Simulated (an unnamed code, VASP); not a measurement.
## One calculation of HfH20C7N4, two programs

```xyz
32
Lattice="17.0000 0.0000 0.0000 0.0000 17.0000 0.0000 0.0000 0.0000 17.0000" Properties=species:S:1:pos:R:3 pbc="T T T"
Hf    8.2524    8.2946    8.7419
N     9.4850    9.5550    9.7936
N     9.4238    7.0713    7.5829
N     7.0447    9.3535    7.4872
N     7.0902    7.1336    9.9412
C    10.4314    8.9273   10.7024
C     9.5839   11.0004    9.8160
C     9.1157    5.6936    7.2369
C    10.7234    7.4697    7.0664
C     6.8993    9.3487    6.0449
C     6.1382   10.2916    8.1325
C     6.3398    6.5379   10.7558
H    10.3615    7.8275   10.6484
H    11.4775    9.1987   10.4608
H    10.2499    9.2140   11.7560
H    10.5951   11.3468    9.5231
H     8.8636   11.4512    9.1191
H     9.3832   11.4130   10.8247
H     8.1478    5.3935    7.6608
H     9.0673    5.5485    6.1397
H     9.8842    4.9929    7.6208
H    11.5353    6.8181    7.4470
H    10.7587    7.4146    5.9605
H    10.9611    8.5033    7.3567
H     7.5961    8.6306    5.5937
H     5.8726    9.0679    5.7396
H     7.1038   10.3462    5.6092
H     6.3177   11.3345    7.8063
H     5.0787   10.0544    7.9178
H     6.2577   10.2657    9.2297
H     5.7575    7.0658   11.5411
H     6.2031    5.4358   10.7434
```

Alike in both runs: functional PBE; k mesh 1 × 1 × 1; occupations gaussian, width 0.02 eV; no spin polarisation.

The unnamed code relaxed the structure, and its values are those at the end. VASP's run is a single point on that final structure, the one shown.

|  | VASP | unnamed code |
| --- | --- | --- |
| version | VASP 6.6.1 | unnamed code |
| potentials or method | VASP PAW PBE potentials, release 64 (Hf_pv, N, C, H) | scalar-relativistic, plane waves, PAW |
| plane-wave cutoff (eV) | 520 | 420 |
| valence electrons in the cell | 78 | 94 |

The unnamed code gave:

```
gap on the k mesh at the Fermi level (eV) : 2.49
rms of the force components (eV/Å)        : 0.005
```

Question: Estimate VASP's values.

Answer: gap on the k mesh at the Fermi level (eV): 2.49; rms of the force components (eV/Å): 0.031.

VASP's potentials hold 78 valence electrons a cell and the unnamed code's 94, so a difference there can come from the potentials and not from the codes. The unnamed code's warnings: xc potential rough in thin density.

Neither program's run includes spin-orbit coupling. Noted on VASP's run: the standard files for N, O and F lose accuracy on very short bonds.

Run times:

|  | unnamed code | VASP |
| --- | --- | --- |
| wall time | 181 s | not given |
| run on | 16 threads | 1 core |
| processor | Arm Neoverse N1 | Intel Xeon Platinum 8259CL (Skylake/Cascade Lake) |
| launch command | `dft run input.yaml --threads 16 --pin off --max-ram 24576MiB --backend cpu --events-out ev --progress --plain --runs-dir out` | `mpirun -np 1 vasp_gam > vasp.out` |

Each time is that of a single run on a shared host, so it is rough. The unnamed code's time covers its whole relaxation, of 20 steps. The unnamed code was a development build.
